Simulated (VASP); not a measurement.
Wanted: the native input for a VASP 6.6.1 run.

| Item | Value |
| --- | --- |
| Task | single point |
| Functional | LDA |
| Potentials or basis | VASP PAW LDA potentials, release 64 (Al, Ga_d, N) |
| Cutoff | 600 eV |
| k mesh | 12 × 12 × 4 |
| Occupations | gaussian, width 0.05 eV |
| Spin | no spin polarisation |
| Dipole correction | no |
| Further INCAR settings | ALGO = Normal; EDIFF = 1e-06; NBANDS = 21 |

The structure of AlGaN2 lies in POSCAR:

```
AlGaN2
1.0
    3.1194019683      0.0000000000      0.0000000000
   -1.5597009841      2.7014813491      0.0000000000
    0.0000000000      0.0000000000      5.0520929712
Al Ga N
1 1 2
Direct
   -0.0132994362     -0.0054329990      1.0015045288
    0.6533672305      0.3279003344      0.4991930383
    0.7065649752      0.3496323303      0.1068749458
   -0.0132994362     -0.0054329990      0.6288274971
```

This cell differs from its parent crystal: atom 3 moved 0.15 Å.

One way to write it, as run:

INCAR

```
SYSTEM = AlGaN2
ALGO = Normal ; EDIFF = 1E-6
ENCUT = 600 ; GGA = CA
GGA_COMPAT = .False. ; ISIF = 2
ISMEAR = 0 ; LASPH = .True.
LCHARG = .True. ; LELF = .True.
LREAL = .False. ; LVHAR = .True.
LWAVE = .False. ; NBANDS = 21
NELM = 120 ; PREC = Accurate
SIGMA = 0.05
```

KPOINTS

```
k-points
0
Gamma
  12 12 4
  0 0 0
```

Potentials or basis: VASP PAW LDA potentials, release 64 (Al, Ga_d, N).

Run with:

```sh
$ cat potpaw_LDA.64/Al/POTCAR potpaw_LDA.64/Ga_d/POTCAR potpaw_LDA.64/N/POTCAR > POTCAR
$ mpirun -np 1 vasp_std > vasp.out
```

It gave:

```yaml
Pressure: 2.1 GPa
Largest_force: 2.175 eV/Å
Band_gap_on_the_k_mesh: 3.06 eV
```

Caveat: the cell differs from its parent crystal (atom 3 moved 0.15 Å); the stress differs along the axes, from -0 to 5 GPa; forces of over 1 eV/Å act on the atoms, so gaps and moduli don't describe the material at rest.

Run time: 4.5 min on 1 thread of Oxide Virtual Turin-like Processor, on a shared host, peak memory 0.37 GiB.
